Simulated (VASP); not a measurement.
Here is a VASP 6.6.1 calculation.

File INCAR:

```
SYSTEM = Ca2SeS
PREC     = Accurate       ! precision mode
ENCUT    = 400            ! plane-wave cutoff, eV
EDIFF    = 1E-6           ! SCF threshold, eV
ISMEAR   = 0              ! smearing method
SIGMA    = 0.03           ! smearing width, eV
LREAL    = .False.        ! projectors in reciprocal space
LASPH    = .True.         ! aspherical terms in the spheres
NELM     = 120            ! most SCF steps
ALGO     = Normal         ! electronic algorithm
ISIF     = 2              ! what is computed and relaxed
LWAVE    = .False.        ! write WAVECAR
LCHARG   = .True.         ! write CHGCAR
GGA      = PE             ! functional
LELF     = .True.         ! ELF
LVHAR    = .True.       
NBANDS   = 42             ! bands
GGA_COMPAT= .False.
```

KPOINTS

```
regular mesh
0
Gamma
  6 6 2
  0 0 0
```

File POSCAR:

```
Ca2SeS
1.0
    4.0387322467      0.0000000000      0.0000000000
    0.0000000000      4.0387322467      0.0000000000
    0.0000000000      0.0000000000     11.6541926152
Ca S Se
4 2 2
Direct
    0.0000000000      0.0000000000      0.0000000000
    0.5000000000      0.5000000000      0.2450461446
    0.0000000000      0.0000000000      0.4925965409
    0.5000000000      0.5000000000      0.7524496037
    0.5000000000      0.5000000000      0.0000000000
    0.0000000000      0.0000000000      0.2450461446
    0.5000000000      0.5000000000      0.4925965409
    0.0000000000      0.0000000000      0.7524496037
```

Potentials or basis: VASP PAW PBE potentials, release 64 (Ca_sv, S, Se).

The run is started by

```console
$ cat potpaw_PBE.64/Ca_sv/POTCAR potpaw_PBE.64/S/POTCAR potpaw_PBE.64/Se/POTCAR > POTCAR
$ mpirun -np 1 vasp_std > vasp.out
```

**Question.** Predict the band gap on the k mesh.

**Answer.** 2.07 eV.

**Question.** Predict the pressure.

**Answer.** 2.9 GPa.

**Question.** Predict the largest force.

**Answer.** 0.313 eV/Å.

Stress tensor (GPa, compression positive):
```
3.69 0.00 0.00
0.00 3.69 0.00
0.00 0.00 1.38
```

A k mesh can miss the band edges.

The PBE single point behind this (8 atoms in its input) took 3.7 min of wall time on one MPI rank of Intel Xeon 8259CL. The host was shared, so the time is rough.
